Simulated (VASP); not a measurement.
# NaTlTe2 (P-4m2) in VASP: a series of runs

The runs below take NaTlTe2 through single point, with PBE.

All numbers are computed with VASP 6.6.1; they aren't measurements. Logs are shortened: lines on timing, memory, paths and dates and some standing lists are left out, and cuts for length are marked.

### Step 1. The cell of the first run

It takes space group P-4m2 (No. 115, tetragonal). The conventional cell has a = 4.607 Å, b = 4.607 Å, c = 7.316 Å, α = 90.00°, β = 90.00°, γ = 90.00°. Within 4.0 Å of Na (site symmetry -4m2) lie 4 Te at 3.02 Å. Within 3.8 Å of Te (site symmetry 2mm) lie 2 Tl at 2.86 Å and 2 Na at 3.02 Å. Within 3.8 Å of Tl (site symmetry -4m2) lie 4 Te at 2.86 Å.

### Step 2. Single point, PBE (38.81 Å³/atom)

Contents of INCAR:

```
SYSTEM = NaTlTe2
PREC     = Accurate       ! precision mode
ENCUT    = 520            ! plane-wave cutoff, eV
EDIFF    = 1E-6           ! SCF threshold, eV
ISMEAR   = -1             ! smearing method
SIGMA    = 0.02           ! smearing width, eV
LREAL    = .FALSE.        ! projectors in reciprocal space
LASPH    = .TRUE.         ! aspherical terms in the spheres
NELM     = 60             ! most SCF steps
ALGO     = Normal         ! electronic algorithm
ISIF     = 2              ! what is computed and relaxed
LWAVE    = .FALSE.        ! write WAVECAR
LCHARG   = .FALSE.        ! write CHGCAR
GGA      = PE             ! functional
NBANDS   = 24             ! bands
```

Contents of KPOINTS:

```
Automatic mesh
0
G
  4 4 4
  0 0 0
```

Contents of POSCAR:

```
NaTlTe2
1.0
    4.6067216355      0.0000000000      0.0000000000
    0.0000000000      4.6067216355      0.0000000000
    0.0000000000      0.0000000000      7.3157144444
Na Te Tl
1 2 1
Direct
    0.0000000000      0.0000000000      0.0000000000
    0.0000000000      0.5000000000      0.2678112329
    0.5000000000      0.0000000000      0.7321887671
    0.5000000000      0.5000000000      0.5000000000
```

Potentials or basis: VASP PAW PBE potentials, release 64 (Na_pv, Te, Tl_d).

Launch:

```
$ cat potpaw_PBE.64/Na_pv/POTCAR potpaw_PBE.64/Te/POTCAR potpaw_PBE.64/Tl_d/POTCAR > POTCAR
$ mpirun -np 1 vasp_std > vasp.out
```

OUTCAR:

```text
SYSTEM = NaTlTe2
   PREC = Accurate
   ENCUT = 520
   EDIFF = 1E-6
   ISMEAR = -1
   LREAL = .FALSE.
   LASPH = .TRUE.
   NELM = 60
   ISIF = 2
   GGA = PE

 ion  position               nearest neighbor table
   1  0.000  0.000  0.000-   2 3.02   3 3.02   2 3.02   3 3.02
   2  0.000  0.500  0.268-   4 2.86   4 2.86   1 3.02   1 3.02
   3  0.500  0.000  0.732-   4 2.86   4 2.86   1 3.02   1 3.02
   4  0.500  0.500  0.500-   2 2.86   3 2.86   3 2.86   2 2.86

  LATTYP: Found a simple tetragonal cell.
 ALAT       =     4.6067216355
 C/A-ratio  =     1.5880522036

  Lattice vectors:

 A1 = (   4.6067216355,   0.0000000000,   0.0000000000)
 A2 = (   0.0000000000,   4.6067216355,   0.0000000000)
 A3 = (   0.0000000000,   0.0000000000,   7.3157144444)

Analysis of symmetry for initial positions (statically):
=====================================================================
 Subroutine PRICEL returns:
 Original cell was already a primitive cell.

 Routine SETGRP: Setting up the symmetry group for a
 simple tetragonal supercell.

 Subroutine GETGRP returns: Found  8 space group operations
 (whereof  8 operations were pure point group operations)
 out of a pool of 16 trial point group operations.

The static configuration has the point symmetry D_2d.

Analysis of symmetry for dynamics (positions and initial velocities):
=====================================================================
 Subroutine PRICEL returns:
 Original cell was already a primitive cell.

 Routine SETGRP: Setting up the symmetry group for a
 simple tetragonal supercell.

 Subroutine GETGRP returns: Found  8 space group operations
 (whereof  8 operations were pure point group operations)
 out of a pool of 16 trial point group operations.

The dynamic configuration has the point symmetry D_2d.

 Subroutine INISYM returns: Found  8 space group operations
 (whereof  8 operations are pure point group operations),
 and found     1 'primitive' translations

----------------------------------------------------------------------------------------

                                     Primitive cell

  volume of cell :     155.2532

  direct lattice vectors                    reciprocal lattice vectors
     4.606721635  0.000000000  0.000000000     0.217074110  0.000000000  0.000000000
     0.000000000  4.606721635  0.000000000     0.000000000  0.217074110  0.000000000
     0.000000000  0.000000000  7.315714444     0.000000000  0.000000000  0.136692049

  length of vectors
     4.606721635  4.606721635  7.315714444     0.217074110  0.217074110  0.136692049

  position of ions in fractional coordinates (direct lattice)
     0.000000000  0.000000000  0.000000000
     0.000000000  0.500000000  0.267811233
     0.500000000  0.000000000  0.732188767
     0.500000000  0.500000000  0.500000000

  ion indices of the primitive-cell ions
   primitive index   ion index
                 1           1
                 2           2
                 3           3
                 4           4

----------------------------------------------------------------------------------------

 KPOINTS: Automatic mesh

Automatic generation of k-mesh.
 Grid dimensions read from file:
 generate k-points for:    4    4    4

 Generating k-lattice:

  Cartesian coordinates                     Fractional coordinates (reciprocal lattice)
     0.054268528  0.000000000  0.000000000     0.250000000  0.000000000  0.000000000
     0.000000000  0.054268528  0.000000000     0.000000000  0.250000000  0.000000000
     0.000000000  0.000000000  0.034173012     0.000000000  0.000000000  0.250000000

  Length of vectors
     0.054268528  0.054268528  0.034173012

  Shift w.r.t. Gamma in fractional coordinates (k-lattice)
     0.000000000  0.000000000  0.000000000

 Subroutine IBZKPT returns following result:
 ===========================================

 Found     18 irreducible k-points:

 Following reciprocal coordinates:
            Coordinates               Weight
  0.000000  0.000000  0.000000      1.000000
  0.250000  0.000000  0.000000      4.000000
  0.500000  0.000000  0.000000      2.000000
  0.250000  0.250000  0.000000      4.000000
  0.500000  0.250000  0.000000      4.000000
  0.500000  0.500000  0.000000      1.000000
[... 10 lines left out ...]
  0.500000  0.250000  0.500000      4.000000
  0.500000  0.500000  0.500000      1.000000
   k-points           NKPTS =     18   k-points in BZ     NKDIM =     18   number of bands    NBANDS=     24
   number of dos      NEDOS =    301   number of ions     NIONS =      4
   total plane-waves  NPLWV =  69984
   dimension x,y,z NGX =    36 NGY =   36 NGZ =   54
   dimension x,y,z NGXF=    72 NGYF=   72 NGZF=  108
   ions per type =               1   2   1
   NGX,Y,Z   is equivalent  to a cutoff of  12.99, 12.99, 12.27 a.u.
   NGXF,Y,Z  is equivalent  to a cutoff of  25.98, 25.98, 24.54 a.u.
 SYSTEM =  NaTlTe2
   PREC   = accura    normal or accurate (medium, high low for compatibility)
   ISTART =      0    job   : 0-new  1-cont  2-samecut
   ICHARG =      2    charge: 1-file 2-atom 10-const
   ISPIN  =      1    spin polarized calculation?
   LNONCOLLINEAR =      F non collinear calculations
   LSORBIT =      F    spin-orbit coupling
   LASPH  =      T    aspherical Exc in radial PAW
   ENCUT  =  520.0 eV  38.22 Ry    6.18 a.u.   8.57  8.57 13.60*2*pi/ulx,y,z
   NELM   =     60;   NELMIN=  2; NELMDL= -5     # of ELM steps
   EDIFF  = 0.1E-05   stopping-criterion for ELM
   LREAL  =      F    real-space projection
   EDIFFG = 0.1E-04   stopping-criterion for IOM
   NSW    =      0    number of steps for IOM
   IBRION =     -1    ionic relax: 0-MD 1-quasi-New 2-CG
   NFREE  =      0    steps in history (QN), initial steepest desc. (CG)
   ISIF   =      2    stress and relaxation
   ISYM   =      2    0-nonsym 1-usesym 2-fastsym
   POTIM  = 0.5000    time-step for ionic-motion
   TEBEG  =    0.0;   TEEND  =   0.0 temperature during run
   PSTRESS=    0.0 pullay stress
   NELECT =      32.0000    total number of electrons
   NUPDOWN=      -1.0000    fix difference up-down
   EMIN   =  10.00;   EMAX   =-10.00  energy-range for DOS
   EFERMI =   0.00;   METHOD = LEGACY
   ISMEAR =    -1;   SIGMA  =   0.02  broadening in eV -4-tet -1-fermi 0-gaus
   EFERMI_NEDOS =   21; number of points for ismear=-14 and -15
   IALGO  =     38    algorithm
   IMIX   =      4    mixing-type and parameters
     AMIX     =   0.40;   BMIX     =  1.00
     AMIX_MAG =   1.60;   BMIX_MAG =  1.00
  volume/ion in A,a.u.               =      38.81       261.93
  Fermi-wavevector in a.u.,A,eV,Ry     =   0.967040  1.827441 12.723720  0.935167
  Thomas-Fermi vector in A             =   2.096893
   LORBIT       =      0    0 simple, 1 ext, 2 COOP (PROOUT), +10 PAW based schemes
   GGA     = PE    functional components
   LHFCALC =     F    Hartree Fock is set to
   AEXX    =    0.0000 exact exchange contribution
   IVDW    =     0    specifies the selected vdW correction
   LEPSILON=     F    determine dielectric tensor
   LRPA    =     F    only Hartree local field effects (RPA)
 non-spin polarized calculation
  energy-cutoff  :      520.00
  volume of cell :      155.25
 maximum number of plane-waves:      4220
 NGX is ok and might be reduce to    36

 number of electron      31.9999992 magnetization

 Free energy of the ion-electron system (eV)
  ---------------------------------------------------
  ext. energy  EPLUGINS =         0.00000000
  ---------------------------------------------------
  free energy    TOTEN  =       -11.24411215 eV

  energy without entropy =      -11.24314838  energy(sigma->0) =      -11.24363026

 E-fermi :   2.2366     XC(G=0):  -7.6346

 val. band max:        2.1725368393   @ k =   0.0000   0.0000   0.0000
 cond. band min:       2.2633728695   @ k =   0.0000   0.0000   0.0000
 fundamental gap:      0.0908360303
 Fermi energy:         2.2365748370

 k-point     1 :       0.0000    0.0000    0.0000
  band No.  band energies     occupation
      1     -21.0221      2.00000
      2     -21.0221      2.00000
      3     -20.9820      2.00000
      4      -9.3335      2.00000
      5      -8.9842      2.00000
      6      -8.9842      2.00000
[... 16 lines left out ...]
     23       9.1573      0.00000
     24       9.9710      0.00000

 k-point     2 :       0.2500    0.0000    0.0000
  band No.  band energies     occupation
      1     -21.0236      2.00000
      2     -21.0220      2.00000
      3     -20.9817      2.00000
      4      -9.3303      2.00000
      5      -9.1459      2.00000
      6      -8.9821      2.00000
[... 16 lines left out ...]
     23       8.9778      0.00000
     24      10.0886      0.00000

 k-point     3 :       0.5000    0.0000    0.0000
  band No.  band energies     occupation
      1     -21.0251      2.00000
      2     -21.0220      2.00000
      3     -20.9814      2.00000
      4      -9.3455      2.00000
      5      -9.2028      2.00000
      6      -8.9800      2.00000
[... 16 lines left out ...]
     23       8.0729      0.00000
     24       9.5732      0.00000

 k-point     4 :       0.2500    0.2500    0.0000
  band No.  band energies     occupation
      1     -21.0235      2.00000
      2     -21.0235      2.00000
      3     -20.9814      2.00000
      4      -9.3225      2.00000
      5      -9.2265      2.00000
      6      -8.9607      2.00000
[... 16 lines left out ...]
     23       8.8486      0.00000
     24       9.0754      0.00000

 k-point     5 :       0.5000    0.2500    0.0000
  band No.  band energies     occupation
      1     -21.0250      2.00000
      2     -21.0234      2.00000
      3     -20.9811      2.00000
      4      -9.3341      2.00000
      5      -9.2674      2.00000
      6      -8.9419      2.00000
[... 289 lines left out ...]
 k-point    16 :       0.2500    0.2500    0.5000
  band No.  band energies     occupation
      1     -21.0235      2.00000
      2     -21.0235      2.00000
      3     -20.9814      2.00000
      4      -9.3296      2.00000
      5      -9.2209      2.00000
      6      -8.9608      2.00000
[... 16 lines left out ...]
     23       8.6652      0.00000
     24       9.0136      0.00000

 k-point    17 :       0.5000    0.2500    0.5000
  band No.  band energies     occupation
      1     -21.0250      2.00000
      2     -21.0234      2.00000
      3     -20.9811      2.00000
      4      -9.3355      2.00000
      5      -9.2679      2.00000
      6      -8.9420      2.00000
[... 16 lines left out ...]
     23       9.1824      0.00000
     24       9.4098      0.00000

 k-point    18 :       0.5000    0.5000    0.5000
  band No.  band energies     occupation
      1     -21.0249      2.00000
      2     -21.0249      2.00000
      3     -20.9808      2.00000
      4      -9.3238      2.00000
      5      -9.3238      2.00000
      6      -8.9044      2.00000
[... 16 lines left out ...]
     23       8.4679      0.00000
     24       8.6365      0.00000

------------------------ aborting loop because EDIFF is reached ----------------------------------------

  FORCE on cell =-STRESS in cart. coord.  units (eV):
  Direction    XX          YY          ZZ          XY          YZ          ZX
  --------------------------------------------------------------------------------------
  -------------------------------------------------------------------------------------
  Total        1.5938554      1.5938554      1.6803763      0.0000000      0.0000000      0.0000000
  in kB       16.4482163     16.4482163     17.3410923      0.0000000      0.0000000      0.0000000
  external PRESSURE =      16.7458416 kB  Pullay stress =       0.0000000 kB

 VOLUME and BASIS-vectors are now :
 -----------------------------------------------------------------------------
  energy-cutoff  :      520.00
  volume of cell :      155.25
      direct lattice vectors                 reciprocal lattice vectors
     4.606721635  0.000000000  0.000000000     0.217074110  0.000000000  0.000000000
     0.000000000  4.606721635  0.000000000     0.000000000  0.217074110  0.000000000
     0.000000000  0.000000000  7.315714444     0.000000000  0.000000000  0.136692049

 POSITION                                       TOTAL-FORCE (eV/Angst)
 -----------------------------------------------------------------------------------
      0.00000      0.00000      0.00000        -0.000000      0.000000      0.000000
      0.00000      2.30336      1.95923         0.000000      0.000000     -0.200650
      2.30336      0.00000      5.35648         0.000000     -0.000000      0.200650
      2.30336      2.30336      3.65786         0.000000      0.000000      0.000000
 -----------------------------------------------------------------------------------
    total drift:                                0.000000      0.000000      0.000000

  FREE ENERGIE OF THE ION-ELECTRON SYSTEM (eV)
  ---------------------------------------------------
  free  energy   TOTEN  =       -11.2441121502 eV

  energy  without entropy=      -11.2431483781  energy(sigma->0) =      -11.24363026
```

Run time: 63 s. Hardware: 1 thread of Oxide Virtual Turin-like, shared host; peak memory 0.25 GiB.

Results:

| Property | Result |
| --- | --- |
| Free energy | -11.2441 eV |
| Pressure | 1.7 GPa |
| Largest force | 0.201 eV/Å |
| Band gap on the k mesh | 0.09 eV |

Forces on the atoms (eV/Å):
```
Na   0.000  0.000  0.000
Te   0.000  0.000 -0.201
Te   0.000  0.000  0.201
Tl   0.000  0.000  0.000
```

Levels at points of the mesh, in eV from the valence-band top:
```tsv
k point	band 13	band 14	band 15	band 16	band 17	band 18	band 19	band 20
(0.00, 0.00, 0.00)	-1.44	-0.44	0.00	0.00	0.09	2.54	3.97	4.93
(0.50, 0.00, 0.00)	-1.76	-1.48	-1.01	-0.06	1.28	4.43	4.91	5.01
(0.50, 0.50, 0.00)	-1.78	-1.67	-1.67	-0.94	1.23	2.97	2.97	4.77
(0.00, 0.00, 0.50)	-1.35	-1.35	-0.18	-0.18	1.16	2.62	4.50	5.25
(0.50, 0.00, 0.50)	-1.21	-1.00	-0.73	-0.06	0.50	3.73	4.52	4.62
(0.50, 0.50, 0.50)	-1.77	-1.77	-1.41	-1.41	2.08	4.08	4.08	5.20
```

Caveat: spin-orbit coupling is left out, which moves the levels of the heavy elements. A k mesh can miss the band edges.

### Step 3. Single point, PBE (40.05 Å³/atom)

This run uses another cell than the first one, of 40.05 Å³/atom.

Contents of INCAR:

```
  ALGO = Normal
  EDIFF = 1E-6
  ENCUT = 520
  GGA = PE
  ISIF = 2
  ISMEAR = -1
  LASPH = T
  LCHARG = T
  LELF = T
  LREAL = F
  LVHAR = T
  LWAVE = F
  NBANDS = 24
  NELM = 100
  PREC = Accurate
  SIGMA = 0.02
```

Contents of KPOINTS:

```
k-points
0
Gamma
  4 4 4
```

Contents of POSCAR:

```
NaTlTe2
1.0
    4.6552170059      0.0000000000      0.0000000000
    0.0000000000      4.6552170059      0.0000000000
    0.0000000000      0.0000000000      7.3927276244
Na Te Tl
1 2 1
Direct
    0.0000000000      0.0000000000      0.0000000000
    0.0000000000      0.5000000000      0.2678112329
    0.5000000000      0.0000000000      0.7321887671
    0.5000000000      0.5000000000      0.5000000000
```

Potentials or basis: VASP PAW PBE potentials, release 64 (Na_pv, Te, Tl_d).

Launch:

```
$ cat potpaw_PBE.64/Na_pv/POTCAR potpaw_PBE.64/Te/POTCAR potpaw_PBE.64/Tl_d/POTCAR > POTCAR
$ mpirun -np 1 vasp_std > vasp.out
```

It took 93 s on 1 thread of Oxide Virtual Turin-like, shared host; peak memory 0.26 GiB.

It converged, with:

```
Free energy            : -11.2827 eV
Pressure               : 0.8 GPa
Largest force          : 0.094 eV/Å
Band gap on the k mesh : 0.05 eV
```

Forces on the atoms (eV/Å):
```
Na   0.000  0.000  0.000
Te   0.000  0.000 -0.094
Te   0.000  0.000  0.094
Tl   0.000  0.000  0.000
```

Levels at points of the mesh, in eV from the valence-band top:
```
           k point  band 14  band 15  band 16  band 17  band 18  band 19
(0.00, 0.00, 0.00)    -0.43     0.00     0.00     0.05     2.57     3.95
(0.50, 0.00, 0.00)    -1.41    -0.98    -0.05     1.21     4.40     4.86
(0.50, 0.50, 0.00)    -1.60    -1.60    -0.89     1.20     3.00     3.00
(0.00, 0.00, 0.50)    -1.29    -0.17    -0.17     1.09     2.63     4.51
(0.50, 0.00, 0.50)    -0.96    -0.69    -0.05     0.47     3.70     4.51
(0.50, 0.50, 0.50)    -1.69    -1.34    -1.34     1.98     4.07     4.07
```

Caveat: the smearing spreads over this small gap; spin-orbit coupling is left out, which moves the levels of the heavy elements. A k mesh can miss the band edges.

(Continued in part 2 of 2.)

The gap in the log of VASP goes by the Fermi energy; the results here count the filled bands.